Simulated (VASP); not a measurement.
AlNi3: single point with PBEsol

AlNi3:

```
CELL_PARAMETERS angstrom
0.20535 2.87457 2.87457
2.87457 0.20535 2.87457
2.87457 2.87457 0.20535
ATOMIC_POSITIONS crystal
Al 0.50000 0.50000 0.50000
Ni 0.25000 0.25000 0.25000
Ni 0.00000 0.00000 0.00000
Ni 0.75000 0.75000 0.75000
```

| Property | Result |
| --- | --- |
| Program | VASP 6.6.1 |
| Task | single point |
| Functional | PBEsol |
| Potentials or basis | VASP PAW PBE potentials, release 64 (Al, Ni) |
| Cutoff | 520 eV |
| k mesh | 14 × 14 × 14 |
| Occupations | gaussian, width 0.15 eV |
| Spin | no spin polarisation |

```
Pressure               : 9.7 GPa
Largest force          : 0.105 eV/Å
Band gap on the k mesh : zero (an odd number of electrons rules out a gap without spin polarisation)
```

Forces on the atoms (eV/Å):
```
Al   0.000  0.000  0.000
Ni  -0.061 -0.061 -0.061
Ni   0.000  0.000  0.000
Ni   0.061  0.061  0.061
```

Stress tensor (GPa, compression positive):
```
 9.72 -9.90 -9.90
-9.90  9.72 -9.90
-9.90 -9.90  9.72
```

Levels at points of the mesh, in eV from the Fermi level:
```csv
k point,band 12,band 13,band 14,band 15,band 16,band 17,band 18,band 19,band 20,band 21
"(0.00, 0.00, 0.00)",-0.96,-0.62,-0.62,-0.46,-0.46,4.20,5.13,6.11,6.11,6.45
"(0.50, 0.00, 0.00)",-1.75,-0.88,-0.58,-0.53,-0.45,-0.14,3.86,4.40,4.46,4.95
"(0.50, 0.50, 0.00)",-1.15,-0.78,-0.69,-0.65,-0.52,-0.31,-0.27,-0.04,4.01,5.41
"(0.50, 0.50, 0.50)",-1.76,-0.57,-0.57,-0.46,-0.46,-0.17,5.08,5.08,5.59,5.59
```

Wall time 2.9 min on 1 thread of Intel(R) Xeon(R) 6975P-C (Granite Rapids), with other jobs on the host, peak memory 0.35 GiB.

Caveat: the cell stands under pressure; the PAW data sets were made with another functional, which shifts forces and pressure a little. Spin polarisation is off, so any magnetic state and its effect on volume and gap are missing.
